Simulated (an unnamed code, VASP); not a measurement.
# Cu: VASP beside the unnamed code

Contents of INCAR:

```
PREC = Accurate
ENCUT = 600
EDIFF = 1E-7
ISMEAR = 1
SIGMA = 0.1
LREAL = False
LASPH = True
NELM = 120
ALGO = Normal
ISIF = 3
LWAVE = False
LCHARG = False
GGA = PE
IVDW = 13
IBRION = 2
NSW = 80
EDIFFG = -0.005
GGA_COMPAT = False
NELMIN = 4
```

KPOINTS

```
Automatic mesh
0
Gamma
  14 14 14
```

The input POSCAR:

```
Cu
1.0
    0.0000000000      1.8075000000      1.8075000000
    1.8075000000      0.0000000000      1.8075000000
    1.8075000000      1.8075000000      0.0000000000
Cu
1
Direct
    0.0000000000      0.0000000000      0.0000000000
```

Input for the unnamed code:

```yaml
crystal:
  lattice:
    - [0.0, 1.8075, 1.8075]
    - [1.8075, 0.0, 1.8075]
    - [1.8075, 1.8075, 0.0]
  atoms:
    - { symbol: Cu, position: [0.0, 0.0, 0.0] }
basis:
  ecutwfc: 517.016338673772
kpoints:
  mp_grid:
    grid: [14, 14, 14]
hamiltonian:
  xc: pbe
  dispersion: d4
scf:
  occupations:
    method: cold
    width: 0.1
relax:
  f_tol: 0.005
  cell: {}
```

Alike in both runs: task relaxation of cell and atoms; functional PBE; dispersion D4; k mesh 14 × 14 × 14; no spin polarisation.

|  | VASP | unnamed code |
| --- | --- | --- |
| version | VASP 6.6.1 | unnamed code |
| potentials or method | VASP PAW PBE potentials, release 64 (Cu), cutoff 600 eV | plane waves, PAW |
| occupations | methfessel-paxton of order 1, width 0.1 eV | cold, width 0.1 eV |
| valence electrons in the cell | 11 | 19 |

VASP gave:

| Quantity | Value |
| --- | --- |
| relaxed volume (Å³/atom) | 11.45 |
| relaxed length of the cell vector where the two differ most in proportion (Å) | 2.530 |

What did the unnamed code give for the same quantities?

Relaxed volume (Å³/atom): 11.41; relaxed length of the cell vector where the two differ most in proportion (Å): 2.527.

VASP's potentials hold 11 valence electrons a cell and the unnamed code's 19, so a difference there can come from the potentials and not from the codes.
